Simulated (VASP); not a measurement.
A run of VASP 6.6.1 is set up as follows.

File INCAR:

```
ALGO = Normal
DIPOL = 0.5 0.5 0.525
EDIFF = 1E-7
EDIFFG = -0.03
ENCUT = 520
GGA = PE
GGA_COMPAT = F
IBRION = 2
IDIPOL = 3
ISIF = 2
ISMEAR = 0
IVDW = 12
KPAR = 4
LASPH = T
LCHARG = F
LDIPOL = T
LREAL = F
LWAVE = F
NELM = 120
NELMDL = -8
NELMIN = 4
NSW = 90
PREC = Accurate
SIGMA = 0.1
```

Contents of KPOINTS:

```
k-points
0
Gamma
  12 12 1
```

POSCAR

```
HC8
1.0
    2.4652678563      0.0000000000      0.0000000000
   -1.2326339282      2.1349845907      0.0000000000
    0.0000000000      0.0000000000     63.4401690593
C H
8 1
Selective dynamics
Direct
    0.0000000000      0.0000000000      0.1339845105  F F F
    0.6666666667      0.3333333333      0.1339922216  F F F
    0.0000000000      0.0000000000      0.4574053886  F F F
    0.3333333333      0.6666666667      0.4573976776  F F F
    0.0000000000      0.0000000000      0.5110688442  T T T
    0.6666666667      0.3333333333      0.5110765553  T T T
    0.3333333333      0.6666666667      0.8344820112  T T T
    0.0000000000      0.0000000000      0.8344897223  T T T
    0.1666666667      0.3333333333      0.8471000291  T T T
```

Potentials or basis: VASP PAW PBE potentials, release 64 (C, H).

The run is started by

```bash
$ cat potpaw_PBE.64/C/POTCAR potpaw_PBE.64/H/POTCAR > POTCAR
$ mpirun -np 4 vasp_std > vasp.out
```

Task: Predict the energy gained by relaxing.

Result: 124.1 meV/atom.

Task: What does it give for the band gap on the k mesh?

Result: Zero (an odd number of electrons rules out a gap without spin polarisation).

Task: Estimate the dispersion energy per atom.

Result: -0.095 eV.

The path:
```tsv
step	energy change (eV)	largest force on free atoms (eV/Å)	pressure (GPa)
1	0.0000	7.9567	2.97
2	0.0935	7.3905	23.62
3	-0.3822	7.2152	2.15
4	-0.6898	4.6253	2.17
5	-0.7220	3.2126	2.24
6	-0.8748	5.8392	1.23
7	-1.0544	1.4863	1.46
8	-1.0738	2.2074	1.08
9	-1.1065	0.7447	1.21
10	-1.1131	0.5561	0.99
11	-1.1172	0.0340	1.07
12	-1.1172	0.0192	1.08
```

Caveat: an odd number of electrons without spin polarisation forces a metal; a magnetic or distorted state may lie lower.

The PBE+D3(BJ) relaxation behind this (9 atoms in its input) took 48 min on 4 MPI ranks of Intel Xeon Platinum 8488C (Sapphire Rapids). The host was shared with other jobs.
